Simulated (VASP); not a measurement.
A run of VASP 6.6.1 is set up as follows.

Contents of INCAR:

```
SYSTEM = BeTe
PREC     = Accurate       ! precision mode
ENCUT    = 600            ! plane-wave cutoff, eV
EDIFF    = 1E-7           ! SCF threshold, eV
ISMEAR   = 0              ! smearing method
SIGMA    = 0.02           ! smearing width, eV
LREAL    = .FALSE.        ! projectors in reciprocal space
LASPH    = .TRUE.         ! aspherical terms in the spheres
NELM     = 120            ! most SCF steps
ALGO     = Normal         ! electronic algorithm
ISIF     = 3              ! what is computed and relaxed
LWAVE    = .FALSE.        ! write WAVECAR
LCHARG   = .FALSE.        ! write CHGCAR
GGA      = PE             ! functional
IBRION   = 2              ! ionic algorithm
NSW      = 100            ! ionic steps
EDIFFG   = -0.002         ! ionic threshold
GGA_COMPAT= .FALSE.      
NELMIN   = 4
```

The input KPOINTS:

```
Automatic mesh
0
G
  8 8 8
  0 0 0
```

File POSCAR:

```
BeTe
1.0
    0.0000000000      2.8314587900      2.8314587900
    2.8314587900      0.0000000000      2.8314587900
    2.8314587900      2.8314587900      0.0000000000
Be Te
1 1
Direct
    0.0000000000      0.0000000000      0.0000000000
    0.2500000000      0.2500000000      0.2500000000
```

Potentials or basis: VASP PAW PBE potentials, release 64 (Be, Te).

Run with:

```bash
$ cat potpaw_PBE.64/Be/POTCAR potpaw_PBE.64/Te/POTCAR > POTCAR
$ mpirun -np 1 vasp_std > vasp.out
```

Question: Estimate the relaxed cell.

Answer: a = 4.008 Å, b = 4.008 Å, c = 4.008 Å, α = 60.00°, β = 60.00°, γ = 60.00°.

Question: Estimate the space group after relaxing (to 0.1 Å).

Answer: F-43m (No. 216).

Question: Predict the relaxed volume.

Answer: 22.76 Å³/atom.

Question: Estimate the band gap on the k mesh.

Answer: 2.02 eV (least direct gap 3.63 eV).

Final structure:
```
Be Te
1.0
     0.00000    2.83414    2.83414
     2.83414    0.00000    2.83414
     2.83414    2.83414    0.00000
Be Te
1 1
Cartesian
  0.0000 0.0000 0.0000
  1.4171 1.4171 1.4171
```

Caveat: spin-orbit coupling is left out, which moves the levels of the heavy elements. A k mesh can miss the band edges.

The PBE cell relaxation behind this (2 atoms in its input) took 23 s of wall time on one MPI rank of Intel Xeon 8259CL. The host was shared with other jobs, which can slow a run.
